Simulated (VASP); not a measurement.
# Si (Fd-3m) in VASP: further runs

The runs below take Si through single point, relaxation of cell and atoms, with PBEsol.

Program: VASP 6.6.1. These are calculated values, not measurements. Logs are shortened: lines on timing, memory, paths and dates and some standing lists are left out, and cuts for length are marked.

## 1. The cell of the first run

It takes space group Fd-3m (No. 227, cubic). Conventional cell: a = 5.444 Å, b = 5.444 Å, c = 5.444 Å, α = 90.00°, β = 90.00°, γ = 90.00°. Within 3.1 Å of Si (site symmetry -43m) lie 4 Si at 2.36 Å.

## 2. Single point, PBEsol

The input, INCAR:

```
SYSTEM = Si
PREC = Accurate
ENCUT = 500
EDIFF = 1E-6
ISMEAR = 0
SIGMA = 0.1
LREAL = .False.
LASPH = .True.
NELM = 120
ALGO = Normal
ISIF = 2
LWAVE = .False.
LCHARG = .False.
GGA = PS
NBANDS = 11
GGA_COMPAT = .False.
```

The input, KPOINTS:

```
Automatic mesh
0
Gamma
  6 6 6
  0 0 0
```

The input, POSCAR:

```
Si
1.0
    0.0000000000      2.7218511900      2.7218511900
    2.7218511900      0.0000000000      2.7218511900
    2.7218511900      2.7218511900      0.0000000000
Si
2
Direct
    0.0000000000      0.0000000000      0.0000000000
    0.2500000000      0.2500000000      0.2500000000
```

Potentials or basis: VASP PAW PBE potentials, release 64 (Si).

Run with:

```console
cat potpaw_PBE.64/Si/POTCAR > POTCAR
mpirun -np 1 vasp_std > vasp.out
```

OUTCAR:

```text
SYSTEM = Si
   PREC = Accurate
   ENCUT = 500
   EDIFF = 1E-6
   ISMEAR = 0
   LREAL = .False.
   LASPH = .True.
   NELM = 120
   ISIF = 2
   GGA = PS

 ion  position               nearest neighbor table
   1  0.000  0.000  0.000-   2 2.36   2 2.36   2 2.36   2 2.36
   2  0.250  0.250  0.250-   1 2.36   1 2.36   1 2.36   1 2.36

  LATTYP: Found a face centered cubic cell.
 ALAT       =     5.4437023800

  Lattice vectors:

 A1 = (   0.0000000000,   2.7218511900,   2.7218511900)
 A2 = (   2.7218511900,   0.0000000000,   2.7218511900)
 A3 = (   2.7218511900,   2.7218511900,   0.0000000000)

Analysis of symmetry for initial positions (statically):
=====================================================================
 Subroutine PRICEL returns:
 Original cell was already a primitive cell.

 Routine SETGRP: Setting up the symmetry group for a
 face centered cubic supercell.

 Subroutine GETGRP returns: Found 48 space group operations
 (whereof 24 operations were pure point group operations)
 out of a pool of 48 trial point group operations.

The static configuration has the point symmetry T_d .
 The point group associated with its full space group is O_h .

Analysis of symmetry for dynamics (positions and initial velocities):
=====================================================================
 Subroutine PRICEL returns:
 Original cell was already a primitive cell.

 Routine SETGRP: Setting up the symmetry group for a
 face centered cubic supercell.

 Subroutine GETGRP returns: Found 48 space group operations
 (whereof 24 operations were pure point group operations)
 out of a pool of 48 trial point group operations.

The dynamic configuration has the point symmetry T_d .
 The point group associated with its full space group is O_h .

 Subroutine INISYM returns: Found 48 space group operations
 (whereof 24 operations are pure point group operations),
 and found     1 'primitive' translations

----------------------------------------------------------------------------------------

                                     Primitive cell

  volume of cell :      40.3295

  direct lattice vectors                    reciprocal lattice vectors
     0.000000000  2.721851190  2.721851190    -0.183698507  0.183698507  0.183698507
     2.721851190  0.000000000  2.721851190     0.183698507 -0.183698507  0.183698507
     2.721851190  2.721851190  0.000000000     0.183698507  0.183698507 -0.183698507

  length of vectors
     3.849278868  3.849278868  3.849278868     0.318175147  0.318175147  0.318175147

  position of ions in fractional coordinates (direct lattice)
     0.000000000  0.000000000  0.000000000
     0.250000000  0.250000000  0.250000000

  ion indices of the primitive-cell ions
   primitive index   ion index
                 1           1
                 2           2

----------------------------------------------------------------------------------------

 KPOINTS: Automatic mesh

Automatic generation of k-mesh.
 Grid dimensions read from file:
 generate k-points for:    6    6    6

 Generating k-lattice:

  Cartesian coordinates                     Fractional coordinates (reciprocal lattice)
    -0.030616418  0.030616418  0.030616418     0.166666667  0.000000000  0.000000000
     0.030616418 -0.030616418  0.030616418     0.000000000  0.166666667  0.000000000
     0.030616418  0.030616418 -0.030616418     0.000000000  0.000000000  0.166666667

  Length of vectors
     0.053029191  0.053029191  0.053029191

  Shift w.r.t. Gamma in fractional coordinates (k-lattice)
     0.000000000  0.000000000  0.000000000

 Subroutine IBZKPT returns following result:
 ===========================================

 Found     16 irreducible k-points:

 Following reciprocal coordinates:
            Coordinates               Weight
  0.000000  0.000000  0.000000      1.000000
  0.166667  0.000000  0.000000      8.000000
  0.333333  0.000000  0.000000      8.000000
  0.500000  0.000000  0.000000      4.000000
  0.166667  0.166667  0.000000      6.000000
  0.333333  0.166667  0.000000     24.000000
[... 8 lines left out ...]
 -0.333333  0.333333  0.166667     24.000000
 -0.333333  0.500000  0.166667     12.000000
   k-points           NKPTS =     16   k-points in BZ     NKDIM =     16   number of bands    NBANDS=     11
   number of dos      NEDOS =    301   number of ions     NIONS =      2
   total plane-waves  NPLWV =  21952
   dimension x,y,z NGX =    28 NGY =   28 NGZ =   28
   dimension x,y,z NGXF=    56 NGYF=   56 NGZF=   56
   ions per type =               2
   NGX,Y,Z   is equivalent  to a cutoff of  12.09, 12.09, 12.09 a.u.
   NGXF,Y,Z  is equivalent  to a cutoff of  24.19, 24.19, 24.19 a.u.
 SYSTEM =  Si
   PREC   = accura    normal or accurate (medium, high low for compatibility)
   ISTART =      0    job   : 0-new  1-cont  2-samecut
   ICHARG =      2    charge: 1-file 2-atom 10-const
   ISPIN  =      1    spin polarized calculation?
   LNONCOLLINEAR =      F non collinear calculations
   LSORBIT =      F    spin-orbit coupling
   LASPH  =      T    aspherical Exc in radial PAW
   ENCUT  =  500.0 eV  36.75 Ry    6.06 a.u.   7.02  7.02  7.02*2*pi/ulx,y,z
   NELM   =    120;   NELMIN=  2; NELMDL= -5     # of ELM steps
   EDIFF  = 0.1E-05   stopping-criterion for ELM
   LREAL  =      F    real-space projection
   EDIFFG = 0.1E-04   stopping-criterion for IOM
   NSW    =      0    number of steps for IOM
   IBRION =     -1    ionic relax: 0-MD 1-quasi-New 2-CG
   NFREE  =      0    steps in history (QN), initial steepest desc. (CG)
   ISIF   =      2    stress and relaxation
   ISYM   =      2    0-nonsym 1-usesym 2-fastsym
   POTIM  = 0.5000    time-step for ionic-motion
   TEBEG  =    0.0;   TEEND  =   0.0 temperature during run
   PSTRESS=    0.0 pullay stress
   NELECT =       8.0000    total number of electrons
   NUPDOWN=      -1.0000    fix difference up-down
   EMIN   =  10.00;   EMAX   =-10.00  energy-range for DOS
   EFERMI =   0.00;   METHOD = LEGACY
   ISMEAR =     0;   SIGMA  =   0.10  broadening in eV -4-tet -1-fermi 0-gaus
   EFERMI_NEDOS =   21; number of points for ismear=-14 and -15
   IALGO  =     38    algorithm
   IMIX   =      4    mixing-type and parameters
     AMIX     =   0.40;   BMIX     =  1.00
     AMIX_MAG =   1.60;   BMIX_MAG =  1.00
  volume/ion in A,a.u.               =      20.16       136.08
  Fermi-wavevector in a.u.,A,eV,Ry     =   0.954766  1.804247 12.402783  0.911579
  Thomas-Fermi vector in A             =   2.083543
   LORBIT       =      0    0 simple, 1 ext, 2 COOP (PROOUT), +10 PAW based schemes
   GGA     = PS    functional components
   LHFCALC =     F    Hartree Fock is set to
   AEXX    =    0.0000 exact exchange contribution
   IVDW    =     0    specifies the selected vdW correction
   LEPSILON=     F    determine dielectric tensor
   LRPA    =     F    only Hartree local field effects (RPA)
 non-spin polarized calculation
 Gauss-broadening in eV      SIGMA  =   0.10
  energy-cutoff  :      500.00
  volume of cell :       40.33
 maximum number of plane-waves:      1034
   NGX = 13   NGY = 13   NGZ = 13

 number of electron       8.0000001 magnetization

 Free energy of the ion-electron system (eV)
  ---------------------------------------------------
  ext. energy  EPLUGINS =         0.00000000
  ---------------------------------------------------
  free energy    TOTEN  =       -11.46750929 eV

  energy without entropy =      -11.46750898  energy(sigma->0) =      -11.46750914

 E-fermi :   6.0187     XC(G=0):  -9.5222

 val. band max:        5.7261958593   @ k =   0.0000   0.0000   0.0000
 cond. band min:       6.3245952336   @ k =   0.5000   0.5000   0.0000
 fundamental gap:      0.5983993743
 Fermi energy:         6.0186639422

 k-point     1 :       0.0000    0.0000    0.0000
  band No.  band energies     occupation
      1      -6.2169      2.00000
      2       5.7262      1.99996
      3       5.7262      1.99996
      4       5.7262      1.99996
      5       8.2367      0.00000
      6       8.2367      0.00000
      7       8.2367      0.00000
      8       8.9687      0.00000
      9      13.4038      0.00000
     10      13.4062      0.00000
     11      13.4062      0.00000

 k-point     2 :       0.1667    0.0000    0.0000
  band No.  band energies     occupation
      1      -5.8565      2.00000
      2       3.3315      2.00000
      3       5.2736      2.00000
      4       5.2736      2.00000
      5       7.9906      0.00000
      6       8.8844      0.00000
      7       8.8844      0.00000
      8      11.0689      0.00000
      9      12.7448      0.00000
     10      12.7448      0.00000
     11      14.5613      0.00000

 k-point     3 :       0.3333    0.0000    0.0000
  band No.  band energies     occupation
      1      -4.8420      2.00000
      2       0.3796      2.00000
      3       4.7250      2.00000
      4       4.7250      2.00000
      5       7.3912      0.00000
      6       9.1698      0.00000
      7       9.1698      0.00000
      8      13.4055      0.00000
      9      13.6373      0.00000
     10      13.6373      0.00000
     11      14.6460      0.00000

 k-point     4 :       0.5000    0.0000    0.0000
  band No.  band energies     occupation
      1      -3.8845      2.00000
      2      -1.2576      2.00000
      3       4.5281      2.00000
      4       4.5281      2.00000
      5       7.1642      0.00000
      6       8.9977      0.00000
      7       8.9977      0.00000
      8      13.2251      0.00000
      9      16.2145      0.00000
     10      16.2145      0.00000
     11      16.8865      0.00000

 k-point     5 :       0.1667    0.1667    0.0000
  band No.  band energies     occupation
      1      -5.7339      2.00000
      2       3.6790      2.00000
      3       4.5264      2.00000
      4       4.5264      2.00000
      5       7.3490      0.00000
      6       9.9201      0.00000
      7      10.0199      0.00000
      8      10.0199      0.00000
      9      12.2383      0.00000
     10      13.9416      0.00000
     11      15.2286      0.00000
[... 99 lines left out ...]
 k-point    13 :       0.5000    0.5000    0.0000
  band No.  band energies     occupation
      1      -2.0813      2.00000
      2      -2.0813      2.00000
      3       2.8686      2.00000
      4       2.8686      2.00000
      5       6.3246      0.00002
      6       6.3246      0.00002
      7      15.7273      0.00000
      8      15.7273      0.00000
      9      16.6350      0.00000
     10      16.6350      0.00000
     11      18.1877      0.00000

 k-point    14 :       0.5000    0.3333    0.1667
  band No.  band energies     occupation
      1      -3.9311      2.00000
      2       0.0850      2.00000
      3       2.1311      2.00000
      4       3.4168      2.00000
      5       8.4950      0.00000
      6       9.3341      0.00000
      7       9.8817      0.00000
      8      12.7172      0.00000
      9      14.6376      0.00000
     10      15.5172      0.00000
     11      18.6172      0.00000

 k-point    15 :      -0.3333    0.3333    0.1667
  band No.  band energies     occupation
      1      -2.9448      2.00000
      2      -1.1149      2.00000
      3       1.6897      2.00000
      4       2.9461      2.00000
      5       8.9846      0.00000
      6       9.1989      0.00000
      7      11.7273      0.00000
      8      12.1520      0.00000
      9      13.2019      0.00000
     10      16.7339      0.00000
     11      17.5646      0.00000

 k-point    16 :      -0.3333    0.5000    0.1667
  band No.  band energies     occupation
      1      -1.9592      2.00000
      2      -1.9592      2.00000
      3       2.0565      2.00000
      4       2.0565      2.00000
      5       8.3791      0.00000
      6       8.3791      0.00000
      7      12.3975      0.00000
      8      12.3975      0.00000
      9      16.2105      0.00000
     10      16.2105      0.00000
     11      18.5691      0.00000

------------------------ aborting loop because EDIFF is reached ----------------------------------------

  FORCE on cell =-STRESS in cart. coord.  units (eV):
  Direction    XX          YY          ZZ          XY          YZ          ZX
  --------------------------------------------------------------------------------------
  -------------------------------------------------------------------------------------
  Total       -0.0840855     -0.0840855     -0.0840855      0.0000000      0.0000000     -0.0000000
  in kB       -3.3404765     -3.3404765     -3.3404765      0.0000000      0.0000000     -0.0000000
  external PRESSURE =      -3.3404765 kB  Pullay stress =       0.0000000 kB

 VOLUME and BASIS-vectors are now :
 -----------------------------------------------------------------------------
  energy-cutoff  :      500.00
  volume of cell :       40.33
      direct lattice vectors                 reciprocal lattice vectors
     0.000000000  2.721851190  2.721851190    -0.183698507  0.183698507  0.183698507
     2.721851190  0.000000000  2.721851190     0.183698507 -0.183698507  0.183698507
     2.721851190  2.721851190  0.000000000     0.183698507  0.183698507 -0.183698507

 POSITION                                       TOTAL-FORCE (eV/Angst)
 -----------------------------------------------------------------------------------
      0.00000      0.00000      0.00000        -0.000000     -0.000000     -0.000000
      1.36093      1.36093      1.36093         0.000000      0.000000      0.000000
 -----------------------------------------------------------------------------------
    total drift:                                0.000000      0.000000     -0.000000

  FREE ENERGIE OF THE ION-ELECTRON SYSTEM (eV)
  ---------------------------------------------------
  free  energy   TOTEN  =       -11.4675092937 eV

  energy  without entropy=      -11.4675089834  energy(sigma->0) =      -11.46750914
```

Wall time 7.7 s (1 thread of Intel Xeon 6975P-C (Granite Rapids), shared host); peak memory 0.14 GiB.

What came out:

```
Free energy            : -11.4675 eV
Pressure               : -0.3 GPa
Band gap on the k mesh : 0.60 eV (least direct gap 2.51 eV)
```

Caveat: the PAW data sets were made with another functional, which shifts forces and pressure a little. A k mesh can miss the band edges.

## 3. Relaxation of cell and atoms, PBEsol

The input, INCAR:

```
PREC = Accurate
ENCUT = 500
EDIFF = 1E-7
ISMEAR = 0
SIGMA = 0.02
LREAL = F
LASPH = T
NELM = 120
ALGO = Normal
ISIF = 3
LWAVE = F
LCHARG = F
GGA = PS
IBRION = 2
NSW = 100
EDIFFG = -0.002
GGA_COMPAT = F
NELMIN = 4
```

The input, KPOINTS:

```
Automatic mesh
0
Gamma
  8 8 8
```

POSCAR is that of step 2.

Potentials or basis: VASP PAW PBE potentials, release 64 (Si).

Run with:

```console
cat potpaw_PBE.64/Si/POTCAR > POTCAR
mpirun -np 1 vasp_std > vasp.out
```

Run time: 17 s. Hardware: 1 thread of Intel Xeon 6975P-C (Granite Rapids), shared host; peak memory 0.14 GiB.

It converged, with:

| Item | Value |
| --- | --- |
| Free energy | -11.4892 eV |
| Relaxed volume | 20.08 Å³/atom |
| Relaxed cell | a = 3.844 Å, b = 3.844 Å, c = 3.844 Å, α = 60.00°, β = 60.00°, γ = 60.00° |
| Space group after relaxing (to 0.1 Å) | Fd-3m (No. 227) |
| Energy gained by relaxing | 0.1 meV/atom |
| Ionic steps | 3 |
| Pressure after relaxing | 0.0 GPa |
| Band gap on the k mesh | 0.51 eV (least direct gap 2.52 eV) |

Step by step:
```csv
step,energy change (eV),largest force (eV/Å),pressure (GPa),volume (Å³)
1,0.0000,0.0000,-0.40,40.33
2,-0.0001,0.0000,0.29,40.03
3,-0.0002,0.0000,0.01,40.15
```

Final structure:
```xyz
2
Lattice="0.0000 2.7179 2.7179 2.7179 0.0000 2.7179 2.7179 2.7179 0.0000" Properties=species:S:1:pos:R:3 pbc="T T T"
Si    0.0000    0.0000    0.0000
Si    1.3589    1.3589    1.3589
```

Levels at points of the mesh, in eV from the valence-band top:
```tsv
k point	band 1	band 2	band 3	band 4	band 5	band 6	band 7	band 8
(0.00, 0.00, 0.00)	-11.97	0.00	0.00	0.00	2.52	2.52	2.52	3.29
(0.50, 0.00, 0.00)	-9.63	-7.00	-1.20	-1.20	1.46	3.27	3.27	7.51
(0.50, 0.50, 0.00)	-7.82	-7.82	-2.87	-2.87	0.59	0.59	10.04	10.04
```

Caveat: the PAW data sets were made with another functional, which shifts forces and pressure a little. A k mesh can miss the band edges.
